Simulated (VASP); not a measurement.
Write the native input for VASP 6.6.1 that does the following.

* Task: single point
* Functional: LDA
* Potentials or basis: VASP PAW LDA potentials, release 64 (Li_sv, Nb_sv, O)
* Cutoff: 750 eV
* k mesh: 6 × 6 × 6
* Occupations: gaussian, width 0.02 eV
* Spin: no spin polarisation
* Dipole correction: no
* Further INCAR settings: ALGO = Normal; EDIFF = 1e-06; NBANDS = 45

The structure of LiNbO3 lies in POSCAR:

```
LiNbO3
1.0
    2.5920726747      1.4965338582      4.5630909606
   -2.5920726747      1.4965338582      4.5630909606
    0.0000000000     -2.9930677113      4.5630909623
Li Nb O
2 2 6
Direct
    0.7500000000      0.7500000000      0.7500000000
    0.2500000000      0.2500000000      0.2500000000
    0.5000000000      0.5000000000      0.5000000000
    0.0000000000      0.0000000000      0.0000000000
    0.6313495113      0.8686504887      0.2500000000
    0.2500000000      0.6313495113      0.8686504887
    0.8686504887      0.2500000000      0.6313495113
    0.3686504887      0.1313495113      0.7500000000
    0.7500000000      0.3686504887      0.1313495113
    0.1313495113      0.7500000000      0.3686504887
```

This cell differs from its parent crystal: strained cell.

The input as run:

INCAR

```
SYSTEM = LiNbO3
ALGO     = Normal         ! electronic algorithm
EDIFF    = 1E-6           ! SCF threshold, eV
ENCUT    = 750            ! plane-wave cutoff, eV
GGA      = CA             ! functional
GGA_COMPAT= .False.      
ISIF     = 2              ! what is computed and relaxed
ISMEAR   = 0              ! smearing method
LASPH    = .True.         ! aspherical terms in the spheres
LCHARG   = .True.         ! write CHGCAR
LELF     = .True.         ! ELF
LREAL    = .False.        ! projectors in reciprocal space
LVHAR    = .True.       
LWAVE    = .False.        ! write WAVECAR
NBANDS   = 45             ! bands
NELM     = 120            ! most SCF steps
PREC     = Accurate       ! precision mode
SIGMA    = 0.02           ! smearing width, eV
```

KPOINTS

```
k-points
0
Gamma
  6 6 6
  0 0 0
```

Potentials or basis: VASP PAW LDA potentials, release 64 (Li_sv, Nb_sv, O).

Run with:

```sh
$ cat potpaw_LDA.64/Li_sv/POTCAR potpaw_LDA.64/Nb_sv/POTCAR potpaw_LDA.64/O/POTCAR > POTCAR
$ mpirun -np 1 vasp_std > vasp.out
```

It gave:

| Property | Result |
| --- | --- |
| Pressure | -5.2 GPa |
| Band gap on the k mesh | 2.50 eV (least direct gap 2.62 eV) |

Caveat: the cell differs from its parent crystal (strained cell); the cell stands under tension.

It took 16 min on 1 thread of Oxide Virtual Turin-like Processor, with other jobs on the host, peak memory 0.37 GiB.
